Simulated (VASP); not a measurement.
# TiAl (Pm-3m) in VASP: further runs

Runs on TiAl. Level: PBEsol. Tasks: single point.

Everything below comes from runs of VASP 6.6.1. Logs are shortened: lines on timing, memory, paths and dates and some standing lists are left out, and cuts for length are marked.

### 1 The cell of the first run

It takes space group Pm-3m (No. 221, cubic). The conventional cell has a = 3.070 Å, b = 3.070 Å, c = 3.070 Å, α = 90.00°, β = 90.00°, γ = 90.00°. Within 3.5 Å of Ti (site symmetry m-3m) lie 8 Al at 2.66 Å and 6 Ti at 3.07 Å. Al (site symmetry m-3m) has 8 Ti at 2.66 Å and 6 Al at 3.07 Å within 3.5 Å.

### 2 Single point, PBEsol (14.46 Å³/atom)

File INCAR:

```
  ALGO = Normal
  EDIFF = 1E-6
  ENCUT = 520
  GGA = PS
  ISIF = 2
  ISMEAR = 0
  LASPH = True
  LCHARG = True
  LELF = True
  LREAL = False
  LVHAR = True
  LWAVE = False
  NBANDS = 14
  NELM = 60
  PREC = Accurate
  SIGMA = 0.15
```

File KPOINTS:

```
k-points
0
Gamma
  16 16 16
```

File POSCAR:

```
TiAl
1.0
    3.0695598615      0.0000000000      0.0000000000
    0.0000000000      3.0695598615      0.0000000000
    0.0000000000      0.0000000000      3.0695598615
Ti Al
1 1
Direct
    0.0000000000      0.0000000000      0.0000000000
    0.5000000000      0.5000000000      0.5000000000
```

Potentials or basis: VASP PAW PBE potentials, release 64 (Ti_sv, Al).

The run is started by

```
cat potpaw_PBE.64/Ti_sv/POTCAR potpaw_PBE.64/Al/POTCAR > POTCAR
mpirun -np 1 vasp_std > vasp.out
```

OUTCAR:

```text
EDIFF = 1E-6
   ENCUT = 520
   GGA = PS
   ISIF = 2
   ISMEAR = 0
   LASPH = True
   LREAL = False
   NELM = 60
   PREC = Accurate

 ion  position               nearest neighbor table
   1  0.000  0.000  0.000-   2 2.66   2 2.66   2 2.66   2 2.66   2 2.66   2 2.66   2 2.66   2 2.66

   2  0.500  0.500  0.500-   1 2.66   1 2.66   1 2.66   1 2.66   1 2.66   1 2.66   1 2.66   1 2.66

  LATTYP: Found a simple cubic cell.
 ALAT       =     3.0695598615

  Lattice vectors:

 A1 = (   3.0695598615,   0.0000000000,   0.0000000000)
 A2 = (   0.0000000000,   3.0695598615,   0.0000000000)
 A3 = (   0.0000000000,   0.0000000000,   3.0695598615)

Analysis of symmetry for initial positions (statically):
=====================================================================
 Subroutine PRICEL returns:
 Original cell was already a primitive cell.

 Routine SETGRP: Setting up the symmetry group for a
 simple cubic supercell.

 Subroutine GETGRP returns: Found 48 space group operations
 (whereof 48 operations were pure point group operations)
 out of a pool of 48 trial point group operations.

The static configuration has the point symmetry O_h .

Analysis of symmetry for dynamics (positions and initial velocities):
=====================================================================
 Subroutine PRICEL returns:
 Original cell was already a primitive cell.

 Routine SETGRP: Setting up the symmetry group for a
 simple cubic supercell.

 Subroutine GETGRP returns: Found 48 space group operations
 (whereof 48 operations were pure point group operations)
 out of a pool of 48 trial point group operations.

The dynamic configuration has the point symmetry O_h .

 Subroutine INISYM returns: Found 48 space group operations
 (whereof 48 operations are pure point group operations),
 and found     1 'primitive' translations

----------------------------------------------------------------------------------------

                                     Primitive cell

  volume of cell :      28.9220

  direct lattice vectors                    reciprocal lattice vectors
     3.069559862  0.000000000  0.000000000     0.325779605  0.000000000  0.000000000
     0.000000000  3.069559862  0.000000000     0.000000000  0.325779605  0.000000000
     0.000000000  0.000000000  3.069559862     0.000000000  0.000000000  0.325779605

  length of vectors
     3.069559862  3.069559862  3.069559862     0.325779605  0.325779605  0.325779605

[... 91 lines left out ...]
   NELECT =      15.0000    total number of electrons
   NUPDOWN=      -1.0000    fix difference up-down
   EMIN   =  10.00;   EMAX   =-10.00  energy-range for DOS
   EFERMI =   0.00;   METHOD = LEGACY
   ISMEAR =     0;   SIGMA  =   0.15  broadening in eV -4-tet -1-fermi 0-gaus
   EFERMI_NEDOS =   21; number of points for ismear=-14 and -15
   IALGO  =     38    algorithm
   IMIX   =      4    mixing-type and parameters
     AMIX     =   0.40;   BMIX     =  1.00
     AMIX_MAG =   1.60;   BMIX_MAG =  1.00
  volume/ion in A,a.u.               =      14.46        97.59
  Fermi-wavevector in a.u.,A,eV,Ry     =   1.315313  2.485581 23.538739  1.730049
  Thomas-Fermi vector in A             =   2.445505
   LORBIT       =      0    0 simple, 1 ext, 2 COOP (PROOUT), +10 PAW based schemes
   GGA     = PS    functional components
   LHFCALC =     F    Hartree Fock is set to
   AEXX    =    0.0000 exact exchange contribution
   IVDW    =     0    specifies the selected vdW correction
   LEPSILON=     F    determine dielectric tensor
   LRPA    =     F    only Hartree local field effects (RPA)
 non-spin polarized calculation
 Gauss-broadening in eV      SIGMA  =   0.15
  energy-cutoff  :      520.00
  volume of cell :       28.92
 maximum number of plane-waves:       804
 NGX is ok and might be reduce to    24

 number of electron      15.0000010 magnetization

 Free energy of the ion-electron system (eV)
  ---------------------------------------------------
  ext. energy  EPLUGINS =         0.00000000
  ---------------------------------------------------
  free energy    TOTEN  =       -12.89276892 eV

  energy without entropy =      -12.86793733  energy(sigma->0) =      -12.88035313

 E-fermi :   9.8296     XC(G=0): -11.6545

 val. band max:        9.8248555015   @ k =   0.3125   0.2500   0.0000
 cond. band min:       9.8354895692   @ k =   0.4375   0.0625   0.0625
 fundamental gap:      0.0106340678
 Fermi energy:         9.8296007208

 k-point     1 :       0.0000    0.0000    0.0000
  band No.  band energies     occupation
      1     -46.6154      2.00000
      2     -22.9068      2.00000
      3     -22.9068      2.00000
      4     -22.9068      2.00000
      5       0.1077      2.00000
      6       8.1283      2.00000
      7       8.1283      2.00000
      8      11.8682      0.00000
      9      11.8682      0.00000
     10      11.8682      0.00000
     11      14.7881      0.00000
     12      14.7881      0.00000
     13      14.7881      0.00000
     14      19.2964      0.00000
[... 377 lines left out ...]
      1     -46.5876      2.00000
      2     -23.1573      2.00000
      3     -22.9196      2.00000
      4     -22.8806      2.00000
      5       3.7915      2.00000
      6       4.6213      2.00000
      7       9.2601      2.00000
      8       9.6099      1.96165
      9      10.0669      0.02528
     10      11.8277      0.00000
     11      13.2836      0.00000
     12      16.5779      0.00000
     13      18.4742      0.00000
     14      19.7505      0.00000

 [... further k-points ...]

------------------------ aborting loop because EDIFF is reached ----------------------------------------

  FORCE on cell =-STRESS in cart. coord.  units (eV):
  Direction    XX          YY          ZZ          XY          YZ          ZX
  --------------------------------------------------------------------------------------
  -------------------------------------------------------------------------------------
  Total        2.1100500      2.1100500      2.1100500     -0.0000000     -0.0000000      0.0000000
  in kB      116.8893693    116.8893693    116.8893693     -0.0000000     -0.0000000      0.0000000
  external PRESSURE =     116.8893693 kB  Pullay stress =       0.0000000 kB

 VOLUME and BASIS-vectors are now :
 -----------------------------------------------------------------------------
  energy-cutoff  :      520.00
  volume of cell :       28.92
      direct lattice vectors                 reciprocal lattice vectors
     3.069559862  0.000000000  0.000000000     0.325779605  0.000000000  0.000000000
     0.000000000  3.069559862  0.000000000     0.000000000  0.325779605  0.000000000
     0.000000000  0.000000000  3.069559862     0.000000000  0.000000000  0.325779605

 POSITION                                       TOTAL-FORCE (eV/Angst)
 -----------------------------------------------------------------------------------
      0.00000      0.00000      0.00000         0.000000      0.000000      0.000000
      1.53478      1.53478      1.53478         0.000000      0.000000      0.000000
 -----------------------------------------------------------------------------------
    total drift:                               -0.000000      0.000000      0.000000

  FREE ENERGIE OF THE ION-ELECTRON SYSTEM (eV)
  ---------------------------------------------------
  free  energy   TOTEN  =       -12.8927689247 eV

  energy  without entropy=      -12.8679373280  energy(sigma->0) =      -12.88035313
```

Run time: 46 s. Hardware: 1 thread of AMD EPYC 7R43 (Zen 3), shared host; peak memory 0.15 GiB.

What came out:

* Free energy: -12.8928 eV
* Pressure: 11.7 GPa
* Band gap on the k mesh: zero (an odd number of electrons rules out a gap without spin polarisation)

Caveat: the cell stands under pressure; the PAW data sets were made with another functional, which shifts forces and pressure a little.

### 3 Single point, PBEsol (16.98 Å³/atom)

This run uses another cell than the first one, of 16.98 Å³/atom.

File INCAR:

```
PREC     = Accurate       # precision mode
ENCUT    = 520            # plane-wave cutoff, eV
EDIFF    = 1E-6           # SCF threshold, eV
ISMEAR   = 0              # smearing method
SIGMA    = 0.15           # smearing width, eV
LREAL    = False          # projectors in reciprocal space
LASPH    = True           # aspherical terms in the spheres
NELM     = 60             # most SCF steps
ALGO     = Fast           # electronic algorithm
ISIF     = 2              # what is computed and relaxed
LWAVE    = False          # write WAVECAR
LCHARG   = False          # write CHGCAR
GGA      = PS             # functional
NBANDS   = 14             # bands
```

File KPOINTS:

```
regular mesh
0
Gamma
  16 16 16
```

File POSCAR:

```
TiAl
1.0
    3.2380865601      0.0000000000      0.0000000000
    0.0000000000      3.2380865601      0.0000000000
    0.0000000000      0.0000000000      3.2380865601
Ti Al
1 1
Direct
    0.0000000000      0.0000000000      0.0000000000
    0.5000000000      0.5000000000      0.5000000000
```

Potentials or basis: VASP PAW PBE potentials, release 64 (Ti_sv, Al).

The run is started by

```
cat potpaw_PBE.64/Ti_sv/POTCAR potpaw_PBE.64/Al/POTCAR > POTCAR
mpirun -np 1 vasp_std > vasp.out
```

Run time: 33 s. Hardware: 1 thread of Intel Xeon 6975P-C (Granite Rapids), shared host; peak memory 0.19 GiB.

It converged, with:

* Free energy: -12.9178 eV
* Pressure: -7.7 GPa
* Band gap on the k mesh: zero (an odd number of electrons rules out a gap without spin polarisation)

Levels at points of the mesh, in eV from the Fermi level:
| k point | band 4 | band 5 | band 6 | band 7 | band 8 | band 9 | band 10 | band 11 |
| --- | --- | --- | --- | --- | --- | --- | --- | --- |
| (0.00, 0.00, 0.00) | -33.08 | -9.01 | -1.31 | -1.31 | 1.67 | 1.67 | 1.67 | 4.17 |
| (0.50, 0.00, 0.00) | -33.07 | -5.92 | -5.02 | -0.49 | 0.12 | 0.12 | 1.85 | 2.78 |
| (0.50, 0.50, 0.00) | -33.05 | -4.86 | -2.06 | -2.06 | -1.40 | 0.66 | 0.66 | 2.55 |
| (0.50, 0.50, 0.50) | -33.18 | -2.92 | -2.92 | -2.92 | 0.35 | 2.61 | 2.61 | 2.77 |

Caveat: the cell stands under tension; the PAW data sets were made with another functional, which shifts forces and pressure a little.

### 4 Single point, PBEsol (14.88 Å³/atom)

This run uses another cell than the first one, of 14.88 Å³/atom.

File INCAR:

```
PREC     = Accurate       # precision mode
ENCUT    = 520            # plane-wave cutoff, eV
EDIFF    = 1E-7           # SCF threshold, eV
ISMEAR   = 0              # smearing method
SIGMA    = 0.15           # smearing width, eV
LREAL    = False          # projectors in reciprocal space
LASPH    = True           # aspherical terms in the spheres
NELM     = 100            # most SCF steps
ALGO     = Normal         # electronic algorithm
ISIF     = 2              # what is computed and relaxed
LWAVE    = False          # write WAVECAR
LCHARG   = False          # write CHGCAR
GGA      = PS             # functional
NBANDS   = 14             # bands
```

File KPOINTS:

```
Automatic mesh
0
Gamma
  16 16 16
```

File POSCAR:

```
TiAl
1.0
    3.0989243580      0.0000000000      0.0000000000
    0.0000000000      3.0989243580      0.0000000000
    0.0000000000      0.0000000000      3.0989243580
Ti Al
1 1
Direct
    0.0000000000      0.0000000000      0.0000000000
    0.5000000000      0.5000000000      0.5000000000
```

The run is started by

```
cat potpaw_PBE.64/Ti_sv/POTCAR potpaw_PBE.64/Al/POTCAR > POTCAR
mpirun -np 1 vasp_std > vasp.out
```

It took 29 s on 1 thread of Intel Xeon 8481C, shared host; peak memory 0.19 GiB.

The run converged. Its results:

```yaml
Free_energy: -12.9427 eV
Pressure: 7.4 GPa
Band_gap_on_the_k_mesh: zero (an odd number of electrons rules out a gap without spin polarisation)
```

Levels at points of the mesh, in eV from the Fermi level:
| k point | band 4 | band 5 | band 6 | band 7 | band 8 | band 9 | band 10 | band 11 |
| --- | --- | --- | --- | --- | --- | --- | --- | --- |
| (0.00, 0.00, 0.00) | -32.80 | -9.60 | -1.62 | -1.62 | 1.97 | 1.97 | 1.97 | 4.80 |
| (0.50, 0.00, 0.00) | -32.78 | -6.11 | -5.41 | -0.63 | 0.15 | 0.15 | 2.20 | 3.35 |
| (0.50, 0.50, 0.00) | -32.76 | -5.22 | -2.10 | -2.10 | -1.57 | 0.73 | 0.73 | 3.05 |
| (0.50, 0.50, 0.50) | -32.97 | -3.34 | -3.34 | -3.34 | 1.12 | 3.12 | 3.12 | 3.14 |

Caveat: the cell stands under pressure; the PAW data sets were made with another functional, which shifts forces and pressure a little.

### 5 The runs side by side

```tsv
cell	gap on the mesh (eV)	pressure (GPa)
a = 3.070 Å, 2 atoms	none	11.7
a = 3.238 Å, 2 atoms	none	-7.7
a = 3.099 Å, 2 atoms	none	7.4
```

Alike in all rows: task single point; level PBEsol; potentials or basis VASP PAW PBE potentials, release 64 (Ti_sv, Al); no spin polarisation; k mesh 16 × 16 × 16; cutoff (eV) 520; smearing gaussian 0.15 eV.

Caveats: the PAW data sets were made with another functional, which shifts forces and pressure a little; the cell stands under pressure (at least some runs); the cell stands under tension (at least some runs).

Absolute energies hang on the potentials; compare differences alone.
